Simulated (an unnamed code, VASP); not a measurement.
**Na3Ti2O in VASP and in the unnamed code**

File INCAR:

```
ALGO = Normal
EDIFF = 1E-6
EDIFFG = -0.01
ENCUT = 600
GGA = PE
IBRION = 2
ISIF = 3
ISMEAR = 0
LASPH = True
LCHARG = False
LREAL = False
LWAVE = False
NELM = 60
NSW = 100
PREC = Accurate
SIGMA = 0.1
```

File KPOINTS:

```
k-points
0
Gamma
  6 6 8
```

The input POSCAR:

```
Na3Ti2O
1.0
    6.6866179556      0.0000000000      0.0000000000
   -3.3433089778      5.7907810149      0.0000000000
    0.0000000000      0.0000000000      5.7259847086
Na Ti O
3 2 1
Direct
    0.5000000000      0.0000000000      0.0000000000
    0.0000000000      0.5000000000      0.0000000000
    0.5000000000      0.5000000000      0.0000000000
    0.0000000000      0.0000000000      0.1812226093
    0.0000000000      0.0000000000      0.8187773907
    0.0000000000      0.0000000000      0.5000000000
```

Input for the unnamed code:

```yaml
crystal:
  lattice:
    - [6.6866179556, 0.0, 0.0]
    - [-3.3433089778, 5.7907810149, 0.0]
    - [0.0, 0.0, 5.7259847086]
  atoms:
    - { symbol: Na, position: [0.5, 0.0, 0.0] }
    - { symbol: Na, position: [0.0, 0.5, 0.0] }
    - { symbol: Na, position: [0.5, 0.5, 0.0] }
    - { symbol: Ti, position: [0.0, 0.0, 0.1812226093] }
    - { symbol: Ti, position: [0.0, 0.0, 0.8187773907] }
    - { symbol: O, position: [0.0, 0.0, 0.5] }
basis:
  ecutwfc: 420
kpoints:
  mp_grid: { grid: [6, 6, 8] }
hamiltonian:
  xc: pbe
scf:
  occupations: { method: gaussian, width: 0.1 }
output:
  forces: true
  stress: true
  eigenvalues: true
  write_density: true
  write_potential: true
  elf: true
  volumetric_format: npy
relax:
  adjacent_minimum: "off"
  f_tol: 0.01
  max_steps: 80
  cell: { stress_tol: 0.05 }
```

Alike in both runs: task relaxation of cell and atoms; functional PBE; k mesh 6 × 6 × 8; occupations gaussian, width 0.1 eV; no spin polarisation.

|  | VASP | unnamed code |
| --- | --- | --- |
| version | VASP 6.6.1 | unnamed code |
| potentials or method | VASP PAW PBE potentials, release 64 (Na_pv, Ti_sv, O) | scalar-relativistic, plane waves, PAW |
| plane-wave cutoff (eV) | 600 | 420 |
| valence electrons in the cell | 51 | 57 |

```tsv
	VASP	unnamed code	unnamed code less VASP
gap on the k mesh at the Fermi level, each at its own relaxed structure (eV)	none	none	-
relaxed volume (Å³/atom)	36.98	36.94	-0.041
relaxed length of the cell vector where the two differ most in proportion (Å)	5.747	5.727	-0.0203
```

A gap of «none» marks a metal or a gap that the smearing closes. VASP's potentials hold 51 valence electrons a cell and the unnamed code's 57, so a difference there can come from the potentials and not from the codes.

Time and hardware:

- unnamed code: 62 s of wall time on 1 thread of an Arm Neoverse V2, started by `dft run input.yaml --threads 1 --pin off --max-ram 2560MiB --backend cpu --events-out ev --progress --plain --runs-dir out`.

Each run was timed once on a host shared with other jobs, which can slow it. The unnamed code's time covers its whole relaxation, of 4 steps. The unnamed code was a development build.
